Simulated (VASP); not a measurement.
A run of VASP 6.6.1 is set up as follows.

Contents of INCAR:

```
SYSTEM = Fe
ALGO = Normal
EDIFF = 1E-7
ENCUT = 520
GGA = PE
ISIF = 2
ISMEAR = -1
LASPH = .True.
LCHARG = .True.
LELF = .True.
LREAL = .False.
LVHAR = .True.
LWAVE = .False.
NBANDS = 15
NELM = 80
PREC = Accurate
SIGMA = 0.1
```

File KPOINTS:

```
k-points
0
Gamma
  24 24 13
  0 0 0
```

Contents of POSCAR:

```
Fe
1.0
    2.3588643793      0.0000000000      0.0000000000
   -1.1794321897      2.0428364765      0.0000000000
    0.0000000000      0.0000000000      3.7301930173
Fe
2
Direct
    0.3333333333      0.6666666667      0.2500000000
    0.6666666667      0.3333333333      0.7500000000
```

Potentials or basis: VASP PAW PBE potentials, release 64 (Fe).

Run with:

```bash
$ cat potpaw_PBE.64/Fe/POTCAR > POTCAR
$ mpirun -np 1 vasp_std > vasp.out
```

(1) Predict the pressure.

(2) Estimate the band gap on the k mesh.

Results:

(1) 48.2 GPa.

(2) zero (bands 8 and 9 overlap by 2.27 eV).

Caveat: the cell stands under pressure; the run has no spin polarisation.

The PBE single point behind this (2 atoms in its input) took 51 s (wall time) on one MPI rank of Intel Xeon 6975P-C (Granite Rapids). The host was shared with other jobs, which can slow a run.
